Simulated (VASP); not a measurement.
# CaBC (P6_3/mmc) in VASP: notebook, part 2 of 2

VASP 6.6.1.

## 3. Single point, PBE

INCAR reads:

```
PREC = Accurate
ENCUT = 520
EDIFF = 1E-6
ISMEAR = 0
SIGMA = 0.15
LREAL = F
LASPH = T
NELM = 80
ALGO = Normal
ISIF = 2
LWAVE = F
LCHARG = F
GGA = PE
NBANDS = 26
```

KPOINTS reads:

```
regular mesh
0
Gamma
  24 24 8
```

POSCAR reads:

```
CaBC
1.0
    2.7873262516      0.0000000000      0.0000000000
   -1.3936631258      2.4138953425      0.0000000000
    0.0000000000      0.0000000000      9.2523209421
Ca B C
2 2 2
Direct
    0.0000000000      0.0000000000      0.0000000000
    0.0000000000      0.0000000000      0.5000000000
    0.6666666667      0.3333333333      0.2500000000
    0.3333333333      0.6666666667      0.7500000000
    0.6666666667      0.3333333333      0.7500000000
    0.3333333333      0.6666666667      0.2500000000
```

Potentials or basis: VASP PAW PBE potentials, release 64 (Ca_sv, B, C).

On the command line:

```
cat potpaw_PBE.64/Ca_sv/POTCAR potpaw_PBE.64/B/POTCAR potpaw_PBE.64/C/POTCAR > POTCAR
mpirun -np 1 vasp_std > vasp.out
```

OUTCAR:

```text
PREC = Accurate
   ENCUT = 520
   EDIFF = 1E-6
   ISMEAR = 0
   LREAL = F
   LASPH = T
   NELM = 80
   ISIF = 2
   GGA = PE

 ion  position               nearest neighbor table
   1  0.000  0.000  0.000-
   2  0.000  0.000  0.500-
   3  0.667  0.333  0.250-   6 1.61   6 1.61   6 1.61
   4  0.333  0.667  0.750-   5 1.61   5 1.61   5 1.61
   5  0.667  0.333  0.750-   4 1.61   4 1.61   4 1.61
   6  0.333  0.667  0.250-   3 1.61   3 1.61   3 1.61

  LATTYP: Found a hexagonal cell.
 ALAT       =     2.7873262516
 C/A-ratio  =     3.3194251792

  Lattice vectors:

 A1 = (   2.7873262516,   0.0000000000,   0.0000000000)
 A2 = (  -1.3936631258,   2.4138953425,   0.0000000000)
 A3 = (   0.0000000000,   0.0000000000,   9.2523209421)

Analysis of symmetry for initial positions (statically):
=====================================================================
 Subroutine PRICEL returns:
 Original cell was already a primitive cell.

 Routine SETGRP: Setting up the symmetry group for a
 hexagonal supercell.

 Subroutine GETGRP returns: Found 24 space group operations
 (whereof 12 operations were pure point group operations)
 out of a pool of 24 trial point group operations.

The static configuration has the point symmetry D_3d.
 The point group associated with its full space group is D_6h.

Analysis of symmetry for dynamics (positions and initial velocities):
=====================================================================
 Subroutine PRICEL returns:
 Original cell was already a primitive cell.

 Routine SETGRP: Setting up the symmetry group for a
 hexagonal supercell.

 Subroutine GETGRP returns: Found 24 space group operations
 (whereof 12 operations were pure point group operations)
 out of a pool of 24 trial point group operations.

The dynamic configuration has the point symmetry D_3d.
[... 122 lines left out ...]
   EFERMI =   0.00;   METHOD = LEGACY
   ISMEAR =     0;   SIGMA  =   0.15  broadening in eV -4-tet -1-fermi 0-gaus
   EFERMI_NEDOS =   21; number of points for ismear=-14 and -15
   IALGO  =     38    algorithm
   IMIX   =      4    mixing-type and parameters
     AMIX     =   0.40;   BMIX     =  1.00
     AMIX_MAG =   1.60;   BMIX_MAG =  1.00
  volume/ion in A,a.u.               =      10.38        70.02
  Fermi-wavevector in a.u.,A,eV,Ry     =   1.338183  2.528799 24.364410  1.790734
  Thomas-Fermi vector in A             =   2.466673
   LORBIT       =      0    0 simple, 1 ext, 2 COOP (PROOUT), +10 PAW based schemes
   GGA     = PE    functional components
   LHFCALC =     F    Hartree Fock is set to
   AEXX    =    0.0000 exact exchange contribution
   IVDW    =     0    specifies the selected vdW correction
   LEPSILON=     F    determine dielectric tensor
   LRPA    =     F    only Hartree local field effects (RPA)
 non-spin polarized calculation
 Gauss-broadening in eV      SIGMA  =   0.15
  energy-cutoff  :      520.00
  volume of cell :       62.25
 maximum number of plane-waves:      1696
 NGX is ok and might be reduce to    24

 number of electron      33.9999998 magnetization

 Free energy of the ion-electron system (eV)
  ---------------------------------------------------
  ext. energy  EPLUGINS =         0.00000000
  ---------------------------------------------------
  free energy    TOTEN  =       -35.04101610 eV

  energy without entropy =      -35.01388194  energy(sigma->0) =      -35.02744902

 E-fermi :   6.8188     XC(G=0): -11.5434

 val. band max:        6.8179750853   @ k =   0.2083   0.0000   0.0000
 cond. band min:       6.8190837547   @ k =   0.0833   0.0000   0.2500
 fundamental gap:      0.0011086695
 Fermi energy:         6.8187526375

 k-point     1 :       0.0000    0.0000    0.0000
  band No.  band energies     occupation
      1     -34.2344      2.00000
      2     -34.2331      2.00000
      3     -15.3360      2.00000
      4     -15.2159      2.00000
      5     -14.1648      2.00000
      6     -14.1648      2.00000
[... 685 lines left out ...]
     25      12.7251      0.00000
     26      12.7581      0.00000

 [... further k-points ...]
[... 5 lines left out ...]
  --------------------------------------------------------------------------------------
  -------------------------------------------------------------------------------------
  Total        9.6384430      9.6384430     -8.4275262      0.0000000      0.0000000      0.0000000
  in kB      248.0621681    248.0621681   -216.8971086      0.0000000      0.0000000      0.0000000
  external PRESSURE =      93.0757425 kB  Pullay stress =       0.0000000 kB

 VOLUME and BASIS-vectors are now :
 -----------------------------------------------------------------------------
  energy-cutoff  :      520.00
  volume of cell :       62.25
      direct lattice vectors                 reciprocal lattice vectors
     2.787326252  0.000000000  0.000000000     0.358766757  0.207134084  0.000000000
    -1.393663126  2.413895343  0.000000000     0.000000000  0.414268167  0.000000000
     0.000000000  0.000000000  9.252320942     0.000000000  0.000000000  0.108080989

 POSITION                                       TOTAL-FORCE (eV/Angst)
 -----------------------------------------------------------------------------------
      0.00000      0.00000      0.00000        -0.000000     -0.000000      0.000000
      0.00000      0.00000      4.62616        -0.000000     -0.000000      0.000000
      1.39366      0.80463      2.31308         0.000000     -0.000000     -0.000000
     -0.00000      1.60926      6.93924        -0.000000      0.000000     -0.000000
      1.39366      0.80463      6.93924        -0.000000      0.000000      0.000000
     -0.00000      1.60926      2.31308         0.000000     -0.000000      0.000000
 -----------------------------------------------------------------------------------
    total drift:                               -0.000000      0.000000      0.000000

  FREE ENERGIE OF THE ION-ELECTRON SYSTEM (eV)
  ---------------------------------------------------
  free  energy   TOTEN  =       -35.0410161022 eV

  energy  without entropy=      -35.0138819441  energy(sigma->0) =      -35.02744902
```

OSZICAR:

```text
N       E                     dE             d eps       ncg     rms          rms(c)
DAV:   1     0.276990374345E+03    0.27699E+03   -0.16980E+04 15860   0.132E+03
DAV:   2    -0.179580843822E+02   -0.29495E+03   -0.28318E+03 17216   0.363E+02
DAV:   3    -0.367363733086E+02   -0.18778E+02   -0.18321E+02 26356   0.801E+01
DAV:   4    -0.373943143410E+02   -0.65794E+00   -0.65216E+00 22454   0.124E+01
DAV:   5    -0.374083486492E+02   -0.14034E-01   -0.14028E-01 24022   0.178E+00    0.938E+00
DAV:   6    -0.352176309909E+02    0.21907E+01   -0.61033E+00 19854   0.949E+00    0.447E+00
DAV:   7    -0.350735050260E+02    0.14413E+00   -0.79836E-01 21308   0.464E+00    0.228E+00
DAV:   8    -0.350436534057E+02    0.29852E-01   -0.17195E-01 21828   0.231E+00    0.425E-01
DAV:   9    -0.350409011637E+02    0.27522E-02   -0.14002E-02 22194   0.630E-01    0.185E-01
DAV:  10    -0.350410038574E+02   -0.10269E-03   -0.35139E-03 23394   0.277E-01    0.784E-02
DAV:  11    -0.350410144163E+02   -0.10559E-04   -0.36894E-04 21350   0.906E-02    0.180E-02
DAV:  12    -0.350410189718E+02   -0.45555E-05   -0.37835E-05 21178   0.401E-02    0.982E-03
DAV:  13    -0.350410168738E+02    0.20979E-05   -0.44664E-06 17230   0.969E-03    0.429E-03
DAV:  14    -0.350410161022E+02    0.77164E-06   -0.10905E-06 10974   0.612E-03
   1 F= -.35041016E+02 E0= -.35027449E+02  d E =-.271342E-01
```

Wall time 5 min (1 thread of Intel Xeon 6975P-C (Granite Rapids), shared host); peak memory 0.53 GiB.

Results:

- Free energy: -35.0410 eV
- Pressure: 9.3 GPa
- Band gap on the k mesh: zero (bands 17 and 18 overlap by 2.48 eV)

Caveat: the stress differs along the axes, from -22 to 25 GPa.

## 4. Single point, PBE

INCAR reads:

```
  PREC = Accurate
  ENCUT = 520
  EDIFF = 1E-6
  ISMEAR = 0
  SIGMA = 0.15
  LREAL = False
  LASPH = True
  NELM = 60
  ALGO = Normal
  ISIF = 2
  LWAVE = False
  LCHARG = False
  GGA = PE
  NBANDS = 26
```

KPOINTS is that of step 3.

POSCAR, as its differences from that of step 3:

```diff
@@ -2,5 +2,5 @@
 1.0
-    2.7873262516      0.0000000000      0.0000000000
-   -1.3936631258      2.4138953425      0.0000000000
-    0.0000000000      0.0000000000      9.2523209421
+    3.0454556402      0.0000000000      0.0000000000
+   -1.5227278201      2.6374419505      0.0000000000
+    0.0000000000      0.0000000000      7.7503576361
 Ca B C
```

On the command line:

```
cat potpaw_PBE.64/Ca_sv/POTCAR potpaw_PBE.64/B/POTCAR potpaw_PBE.64/C/POTCAR > POTCAR
mpirun -np 1 vasp_std > vasp.out
```

Wall time 4.3 min (1 thread of Intel Xeon 6975P-C (Granite Rapids), shared host); peak memory 0.53 GiB.

Results (log left out):

```
Free energy            : -35.9018 eV
Pressure               : -0.1 GPa
Band gap on the k mesh : zero (bands 17 and 18 overlap by 2.89 eV)
```

Stress tensor (GPa, compression positive):
```
-7.54  0.00  0.00
 0.00 -7.54  0.00
 0.00  0.00 14.89
```

Levels at points of the mesh, in eV from the Fermi level:
```tsv
k point	band 13	band 14	band 15	band 16	band 17	band 18	band 19	band 20	band 21	band 22
(0.00, 0.00, 0.00)	-2.30	-2.30	-1.96	-1.96	-0.34	2.45	3.24	3.24	3.85	3.85
(0.50, 0.00, 0.00)	-4.46	-3.97	-3.56	-2.25	-2.05	-0.18	1.56	3.62	4.56	4.67
(0.00, 0.00, 0.50)	-2.14	-2.14	-2.14	-2.14	1.19	1.19	3.86	3.86	3.86	3.86
(0.50, 0.00, 0.50)	-4.22	-4.22	-2.91	-2.91	-1.13	-1.13	2.07	2.07	5.45	5.45
```

Caveat: the stress differs along the axes, from -8 to 15 GPa.

## 5. The runs side by side

```tsv
cell	gap on the mesh (eV)	pressure (GPa)
a = 3.127, b = 3.127, c = 7.352 Å, angles 90.0, 90.0, 120.0°, 6 atoms	none	0.5
a = 2.787, b = 2.787, c = 9.252 Å, angles 90.0, 90.0, 120.0°, 6 atoms	none	9.3
a = 3.045, b = 3.045, c = 7.750 Å, angles 90.0, 90.0, 120.0°, 6 atoms	none	-0.1
```

Alike in all rows: task single point; level PBE; potentials or basis VASP PAW PBE potentials, release 64 (Ca_sv, B, C); no spin polarisation; k mesh 24 × 24 × 8; cutoff (eV) 520; smearing gaussian 0.15 eV.

Caveats: the stress differs along the axes, from -13 to 28 GPa (at least some runs); the stress differs along the axes, from -22 to 25 GPa (at least some runs); the stress differs along the axes, from -8 to 15 GPa (at least some runs).

Absolute energies hang on the potentials; compare differences alone.
